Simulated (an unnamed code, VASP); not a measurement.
**One calculation of TaN, two programs**

```
Ta N
1.0
     0.00000    2.14535    2.17427
     2.14535    0.00000    2.17427
     2.14535    2.14535    0.00000
Ta N
1 1
Direct
  0.49673 0.50327 0.50327
  0.04227 0.95773 0.95773
```

Change from the starting cell: mode 4 frozen in at -0.184 Å, equal normal strain along x and y -0.0133.

Alike in both runs: task single point; functional LDA; k mesh 18 × 18 × 18; occupations gaussian, width 0.15 eV; no spin polarisation.

|  | VASP | unnamed code |
| --- | --- | --- |
| version | VASP 6.6.1 | unnamed code |
| potentials or method | VASP PAW LDA potentials, release 64 (Ta_sv_GW, N) | scalar-relativistic, plane waves, PAW |
| plane-wave cutoff (eV) | 700 | 520 |
| valence electrons in the cell | 18 | 18 |

```csv
,VASP,unnamed code,unnamed code less VASP
gap on the k mesh at the Fermi level (eV),none,none,-
pressure (GPa),20.4,18.9,-1.42
"traceless stress, the component that is largest in VASP (GPa)",20.01,19.67,-0.347
rms of the force components (eV/Å),1.589,1.555,-0.0343
```

LDA's correlation is that of Perdew and Zunger in VASP and of Perdew and Wang (1992) in the unnamed code. Atom by atom the forces differ by 0.034 eV/Å (rms over components). A gap of «none» marks a metal or a gap that the smearing closes.

Spin-orbit coupling is off throughout.

How long it took:

|  | VASP | unnamed code |
| --- | --- | --- |
| wall time | not given | 13 s |
| run on | 1 core | 1 thread |
| processor | Intel Xeon 6975P-C (Granite Rapids) | Intel Xeon 6975P-C (Granite Rapids) |
| launch command | `mpirun -np 1 vasp_std > vasp.out` | `dft run input.yaml --threads 1 --pin off --max-ram 2048MiB --backend cpu --events-out ev --progress --plain --runs-dir out` |

Each run was timed once on a host shared with other jobs, which can slow it. A time includes anything else that the run computed. The unnamed code was a development build.
